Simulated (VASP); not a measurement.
Set up this calculation in VASP 6.6.1, as the native input.

```yaml
Task: relaxation of cell and atoms
Functional: PBE
Potentials_or_basis: VASP PAW PBE potentials, release 64 (Nd_3, Si, I), 4f in core
Cutoff: 500 eV
k_mesh: 3 × 3 × 3
Occupations: gaussian, width 0.15 eV
Spin: no spin polarisation
Dipole_correction: no
Further_INCAR_settings: ALGO = Normal; EDIFF = 1e-07; IBRION = 2; EDIFFG = -0.08; NSW = 36; ISIF = 3
```

The structure of Nd3Si2I lies in POSCAR:

```
Nd3Si2I
1.0
    3.1926483900      1.8432764100      4.9919938200
   -3.1926483900      1.8432764100      4.9919938200
    0.0000000000     -3.6865528100      4.9919938200
Nd Si I
3 2 1
Direct
    0.0000000000      0.5000000000      0.0000000000
    0.5000000000      0.0000000000      0.0000000000
    0.0000000000      0.0000000000      0.5000000000
    0.6264109600      0.6264109600      0.6264109600
    0.3735890400      0.3735890400      0.3735890400
    0.0000000000      0.0000000000      0.0000000000
```

The cell was generated, and may not be a known phase.

These files were run (other wordings do the same):

INCAR

```
SYSTEM = Nd3Si2I
ALGO = Normal
EDIFF = 1E-7
EDIFFG = -0.08
ENCUT = 500
GGA = PE
GGA_COMPAT = .FALSE.
IBRION = 2
ISIF = 3
ISMEAR = 0
LASPH = .TRUE.
LCHARG = .FALSE.
LMAXMIX = 6
LREAL = .FALSE.
LWAVE = .FALSE.
NELM = 200
NELMIN = 4
NSW = 36
PREC = Accurate
SIGMA = 0.15
```

KPOINTS

```
k-points
0
G
  3 3 3
  0 0 0
```

Potentials or basis: VASP PAW PBE potentials, release 64 (Nd_3, Si, I), 4f in core.

Command:

```bash
$ cat potpaw_PBE.64/Nd_3/POTCAR potpaw_PBE.64/Si/POTCAR potpaw_PBE.64/I/POTCAR > POTCAR
$ mpirun -np 1 vasp_std > vasp.out
```

It gave:

```
Relaxed volume                        : 30.05 Å³/atom
Relaxed cell                          : a = 5.792 Å, b = 5.792 Å, c = 5.792 Å, α = 76.43°, β = 76.43°, γ = 76.43°
Space group after relaxing (to 0.1 Å) : R-3m (No. 166)
Energy gained by relaxing             : 234.0 meV/atom
Ionic steps                           : 20
Pressure after relaxing               : 0.2 GPa
Largest force after relaxing          : 0.074 eV/Å
Band gap on the k mesh                : zero (bands 24 and 25 overlap by 0.93 eV)
```

Caveat: the k points lie up to 0.38 Å⁻¹ apart in the final cell, too coarse for converged energies and pressures of a metal; spin-orbit coupling is left out, which moves the levels of the heavy elements; the 4f electrons are frozen in the core, so they carry no moment and show no levels; the run has no spin polarisation; the relaxation stopped at a loose force limit of 0.08 eV/Å, so its end isn't a converged minimum.

Run time: 6.9 min on 1 thread of AMD EPYC 9R45 96-Core Processor (Zen 5), on a shared host, peak memory 0.32 GiB.
